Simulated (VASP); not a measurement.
Write the native input for VASP 6.6.1 that does the following.

| Quantity | Value |
| --- | --- |
| Task | single point |
| Functional | PBE |
| Potentials or basis | VASP PAW PBE potentials, release 64 (Pb_d, S) |
| Cutoff | 500 eV |
| k mesh | 4 × 4 × 4 |
| Occupations | gaussian, width 0.01 eV |
| Spin | no spin polarisation |
| Dipole correction | no |
| Further INCAR settings | ALGO = Normal; EDIFF = 1e-06; NBANDS = 17 |

The structure of PbS lies in POSCAR:

```
PbS
1.0
    0.0000000000      3.3009775035      3.3009775035
    3.3009775035      0.0000000000      3.3009775035
    3.3009775035      3.3009775035      0.0000000000
Pb S
1 1
Direct
    0.0000000000      0.0000000000      0.0000000000
    0.2500000000      0.2500000000      0.2500000000
```

The input as run:

INCAR

```
SYSTEM = PbS
PREC = Accurate ; ENCUT = 500
EDIFF = 1E-6 ; ISMEAR = 0
SIGMA = 0.01 ; LREAL = .False.
LASPH = .True. ; NELM = 120
ALGO = Normal ; ISIF = 2
LWAVE = .False. ; LCHARG = .False.
GGA = PE ; NBANDS = 17
GGA_COMPAT = .False.
```

KPOINTS

```
regular mesh
0
Gamma
  4 4 4
  0 0 0
```

Potentials or basis: VASP PAW PBE potentials, release 64 (Pb_d, S).

The run is started by

```bash
$ cat potpaw_PBE.64/Pb_d/POTCAR potpaw_PBE.64/S/POTCAR > POTCAR
$ mpirun -np 1 vasp_std > vasp.out
```

Results of the run:

The pressure is 0.7 GPa and the band gap on the k mesh is 0.80 eV (least direct gap 1.27 eV).

Caveat: the structure was generated, so it needn't be the stable form of PbS; spin-orbit coupling is left out, which moves the levels of the heavy elements.

It took 11 s on 1 thread of Intel(R) Xeon(R) Platinum 8375C CPU @ 2.90GHz (Ice Lake), on a shared host, peak memory 0.2 GiB.
